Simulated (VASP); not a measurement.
Wanted: the native input for a VASP 6.6.1 run.

```yaml
Task: single point
Functional: PBE
Potentials_or_basis: VASP PAW PBE potentials, release 64 (Cr_pv)
Cutoff: 520 eV
k_mesh: 24 × 24 × 24
Occupations: gaussian, width 0.15 eV
Spin: no spin polarisation
Dipole_correction: no
Further_INCAR_settings: ALGO = Normal; EDIFF = 1e-06; NBANDS = 12
```

The structure of Cr lies in POSCAR:

```
Cr
1.0
   -1.5573060000      1.5573060000      1.5573060000
    1.5573060000     -1.5573060000      1.5573060000
    1.5573060000      1.5573060000     -1.5573060000
Cr
1
Direct
    0.0000000000      0.0000000000      0.0000000000
```

This cell differs from its parent crystal: strain +0.080 along x and y, +0.080 along z.

One way to write it, as run:

INCAR

```
ALGO = Normal
EDIFF = 1E-6
ENCUT = 520
GGA = PE
ISIF = 2
ISMEAR = 0
LASPH = True
LCHARG = False
LREAL = False
LWAVE = False
NBANDS = 12
NELM = 80
PREC = Accurate
SIGMA = 0.15
```

KPOINTS

```
k-points
0
Gamma
  24 24 24
```

Potentials or basis: VASP PAW PBE potentials, release 64 (Cr_pv).

The run is started by

```console
$ cat potpaw_PBE.64/Cr_pv/POTCAR > POTCAR
$ mpirun -np 1 vasp_std > vasp.out
```

Results of the run:

```
Pressure               : -38.7 GPa
Band gap on the k mesh : zero (band 6 reaches 9.22 eV, above the bottom of band 7 at 6.93 eV)
```

Caveat: the cell differs from its parent crystal (strain +0.080 along x and y, +0.080 along z); the run has no spin polarisation.

It took 21 s on 1 thread of Intel(R) Xeon(R) 6975P-C (Granite Rapids) (shared host), peak memory 0.18 GiB.
